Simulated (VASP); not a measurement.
Crystal: Sc3Ge.

```
Sc Ge
1.0
     4.62792    0.00000    0.00000
     0.00000    4.62792    0.00000
     0.00000    0.00000    3.62081
Sc Ge
3 1
Direct
  0.00000 0.00000 0.50000
  0.00000 0.50000 0.00000
  0.50000 0.00000 0.00000
  0.50000 0.50000 0.50000
```

The cell was generated, and may not be a known phase.

```yaml
Program: VASP 6.6.1
Task: relaxation of cell and atoms
Functional: PBE
Potentials_or_basis: VASP PAW PBE potentials, release 64 (Sc_sv, Ge_d)
Cutoff: 500 eV
k_mesh: 4 × 4 × 6
Occupations: gaussian, width 0.1 eV
Spin: no spin polarisation
```

At the start: pressure 6.0 GPa; volume 19.39 Å³/atom.

**Question.** Where does the relaxation end?

**Answer.** Over 8 steps the energy falls by 129.6 meV/atom and the volume is 20.62 Å³/atom (+6.4 %); space group P4/mmm (No. 123, to 0.1 Å) before, Pm-3m (No. 221, to 0.1 Å).

Step by step:
| step | energy change (eV) | largest force (eV/Å) | pressure (GPa) | volume (Å³) |
| --- | --- | --- | --- | --- |
| 1 | 0.0000 | 0.0000 | 6.00 | 77.55 |
| 2 | -0.2133 | 0.0000 | -1.93 | 85.92 |
| 3 | -0.2134 | 0.0000 | -2.15 | 86.20 |
| 4 | -0.3619 | 0.0000 | -2.31 | 85.83 |
| 5 | -0.4849 | 0.0000 | -0.77 | 83.46 |
| 6 | -0.5087 | 0.0000 | -1.53 | 84.43 |
| 7 | -0.5123 | 0.0000 | 1.28 | 81.01 |
| 8 | -0.5183 | 0.0000 | -0.01 | 82.49 |

Final structure:
```yaml
crystal:
  lattice:
    - [4.37430, 0.00000, 0.00000]
    - [0.00000, 4.37430, 0.00000]
    - [0.00000, 0.00000, 4.31108]
  atoms:
    - { symbol: Sc, position: [0.00000, 0.00000, 0.50000] }
    - { symbol: Sc, position: [0.00000, 0.50000, 0.00000] }
    - { symbol: Sc, position: [0.50000, 0.00000, 0.00000] }
    - { symbol: Ge, position: [0.50000, 0.50000, 0.50000] }
```

Caveat: a cell axis changed by over 15 % at a fixed basis, so the end point is rough.

Cost: the PBE cell relaxation behind this (4 atoms in its input) took 5.3 min of wall time on one MPI rank of Intel Xeon (Emerald Rapids). Launch command: `mpirun -np 1 vasp_std > vasp.out`. The host was shared with other jobs, which can slow a run.
